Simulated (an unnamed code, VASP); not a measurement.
One calculation of InGa3P2, two programs

```
CELL_PARAMETERS angstrom
4.25648 0.00000 0.00000
0.00000 4.25648 0.00000
0.00000 0.00000 7.29260
ATOMIC_POSITIONS crystal
In 0.00000 0.00000 0.54489
Ga 0.00000 0.50000 0.96586
Ga 0.50000 0.00000 0.96586
Ga 0.00000 0.00000 0.14097
P 0.50000 0.50000 0.22788
P 0.50000 0.50000 0.91976
```

Alike in both runs: task relaxation of cell and atoms; functional PBE; k mesh 4 × 4 × 4; occupations gaussian, width 0.1 eV; no spin polarisation.

|  | VASP | unnamed code |
| --- | --- | --- |
| version | VASP 6.6.1 | unnamed code |
| potentials or method | VASP PAW PBE potentials, release 64 (In_d, Ga_d, P) | scalar-relativistic, plane waves, PAW |
| plane-wave cutoff (eV) | 600 | 420 |
| valence electrons in the cell | 62 | 62 |

The unnamed code gave:

| Property | Result |
| --- | --- |
| gap on the k mesh at the Fermi level, each at its own relaxed structure (eV) | none |
| relaxed volume (Å³/atom) | 22.61 |
| relaxed length of the cell vector where the two differ most in proportion (Å) | 4.870 |

**Question.** Estimate VASP's values.

**Answer.** gap on the k mesh at the Fermi level, each at its own relaxed structure (eV): none; relaxed volume (Å³/atom): 22.65; relaxed length of the cell vector where the two differ most in proportion (Å): 4.876.

A gap of «none» marks a metal or a gap that the smearing closes.

The k mesh is coarse, so the values compare programs but aren't converged.

Cost of the runs:

- unnamed code: 154 s of wall time on 1 thread of an Arm Neoverse V2, started by `dft run input.yaml --threads 1 --pin off --max-ram 2560MiB --backend cpu --events-out ev --progress --plain --runs-dir out`.

Each time is that of a single run on a host shared with other jobs, which can slow it. The unnamed code's time covers its whole relaxation, of 14 steps. The unnamed code was a development build. These times show the scale of the cost.
